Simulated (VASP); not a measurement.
Set up this calculation in VASP 6.6.1, as the native input.

| Quantity | Value |
| --- | --- |
| Task | single point |
| Functional | PBE |
| Potentials or basis | VASP PAW PBE potentials, release 64 (Sr_sv, Te) |
| Cutoff | 500 eV |
| k mesh | 4 × 4 × 4 |
| Occupations | gaussian, width 0.01 eV |
| Spin | no spin polarisation |
| Dipole correction | no |
| Further INCAR settings | ALGO = Normal; EDIFF = 1e-06; NBANDS = 15 |

The structure of SrTe lies in POSCAR:

```
SrTe
1.0
    0.0000000000      3.7248318017      3.7248318017
    3.7248318017      0.0000000000      3.7248318017
    3.7248318017      3.7248318017      0.0000000000
Sr Te
1 1
Direct
    0.0000000000      0.0000000000      0.0000000000
    0.2500000000      0.2500000000      0.2500000000
```

One way to write it, as run:

INCAR

```
PREC = Accurate
ENCUT = 500
EDIFF = 1E-6
ISMEAR = 0
SIGMA = 0.01
LREAL = False
LASPH = True
NELM = 120
ALGO = Normal
ISIF = 2
LWAVE = False
LCHARG = True
GGA = PE
LELF = True
LVHAR = True
NBANDS = 15
GGA_COMPAT = False
```

KPOINTS

```
regular mesh
0
Gamma
  4 4 4
```

Potentials or basis: VASP PAW PBE potentials, release 64 (Sr_sv, Te).

Launch:

```console
$ cat potpaw_PBE.64/Sr_sv/POTCAR potpaw_PBE.64/Te/POTCAR > POTCAR
$ mpirun -np 1 vasp_std > vasp.out
```

Results of the run:

The pressure is 0.2 GPa. The band gap on the k mesh is 2.77 eV (least direct gap 2.91 eV).

Caveat: spin-orbit coupling is left out, which moves the levels of the heavy elements.

Run time: 24 s on 1 thread of Intel(R) Xeon(R) Platinum 8559C (Emerald Rapids), on a shared host, peak memory 0.23 GiB.
